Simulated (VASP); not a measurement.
K2NaCrF6, 10 atoms in the cell. Symmetry: Fm-3m, No. 225, cubic system. The conventional cell has a = 8.178 Å, b = 8.178 Å, c = 8.178 Å, α = 90.00°, β = 90.00°, γ = 90.00°. Cr (site symmetry m-3m) has 6 F at 1.88 Å within 2.5 Å. Within 2.5 Å of F (site symmetry 4mm) lie 1 Cr at 1.88 Å and 1 Na at 2.21 Å. K (site symmetry -43m) has 12 F at 2.90 Å and 4 Cr at 3.54 Å and 4 Na at 3.54 Å within 3.8 Å. Within 2.9 Å of Na (site symmetry m-3m) lie 6 F at 2.21 Å. 

* Program: VASP 6.6.1
* Task: single point
* Functional: r2SCAN
* Potentials or basis: VASP PAW PBE potentials, release 64 (Cr_pv, F, K_sv, Na_pv)
* Cutoff: 520 eV
* k mesh: 5 × 5 × 5
* Occupations: fermi-dirac, width 0.1 eV
* Spin: collinear spin, ferromagnetic start
* Starting moments: [2.64, 0.0, 0.0, 0.0, 0.0, 0.0, 0.0, 0.0, 0.0, 0.0] μB
* Hubbard terms: Cr d U = 6.38 eV
* Dipole correction: no
* Further INCAR settings: ALGO = Normal; EDIFF = 1e-06; NBANDS = 54

Potentials or basis: VASP PAW PBE potentials, release 64 (Cr_pv, F, K_sv, Na_pv).

Launch:

```sh
$ cat potpaw_PBE.64/Cr_pv/POTCAR potpaw_PBE.64/F/POTCAR potpaw_PBE.64/K_sv/POTCAR potpaw_PBE.64/Na_pv/POTCAR > POTCAR
$ cp INCAR.step1 INCAR
$ mpirun -np 1 vasp_std > vasp.out
$ cp INCAR.step2 INCAR
$ mpirun -np 1 vasp_std > vasp.out
```

Hardware: 1 thread of Intel Xeon 8481C, on a shared host.

Task: How long does it take, and how much memory?

Result: Wall time 14 min on 1 thread of Intel Xeon 8481C, with other jobs on the host, peak memory 0.51 GiB. Counts: k points 10.
